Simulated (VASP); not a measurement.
A run of VASP 6.6.1 is set up as follows.

INCAR

```
SYSTEM = KTaO2
ALGO = Normal
EDIFF = 1E-7
ENCUT = 520
GGA = PE
ISIF = 2
ISMEAR = 0
ISPIN = 2
LASPH = .TRUE.
LCHARG = .TRUE.
LELF = .TRUE.
LMAXMIX = 4
LORBIT = 11
LREAL = .FALSE.
LVHAR = .TRUE.
LWAVE = .FALSE.
MAGMOM = 0 1 0 0
NBANDS = 28
NELM = 150
PREC = Accurate
SIGMA = 0.1
```

The input KPOINTS:

```
k-points
0
G
  4 4 4
  0 0 0
```

Contents of POSCAR:

```
KTaO2
1.0
    3.8318903335      0.0000000000      0.0000000000
    0.0000000000      3.8318903335      0.0000000000
    0.0000000000      0.0000000000      5.3971553374
K Ta O
1 1 2
Direct
    0.5000000000      0.5000000000      0.0000000000
    0.0000000000      0.0000000000      0.5000000000
    0.5000000000      0.0000000000      0.5707805657
    0.0000000000      0.5000000000      0.4292194343
```

Potentials or basis: VASP PAW PBE potentials, release 64 (K_sv, Ta_pv, O).

Run with:

```sh
$ cat potpaw_PBE.64/K_sv/POTCAR potpaw_PBE.64/Ta_pv/POTCAR potpaw_PBE.64/O/POTCAR > POTCAR
$ mpirun -np 1 vasp_std > vasp.out
```

(1) What does it give for the pressure?

(2) What does it give for the band gap on the k mesh?

(3) What does it give for the net moment?

Answers

(1) 0.3 GPa.

(2) 0.32 eV (least direct gap 0.58 eV).

(3) 0.00 μB per cell.

Caveat: spin-orbit coupling is left out, which moves the levels of the heavy elements.

Run time: the PBE single point behind this (4 atoms in its input) took 53 s of wall time on one MPI rank of Intel Xeon 8481C. The host was shared with other jobs.
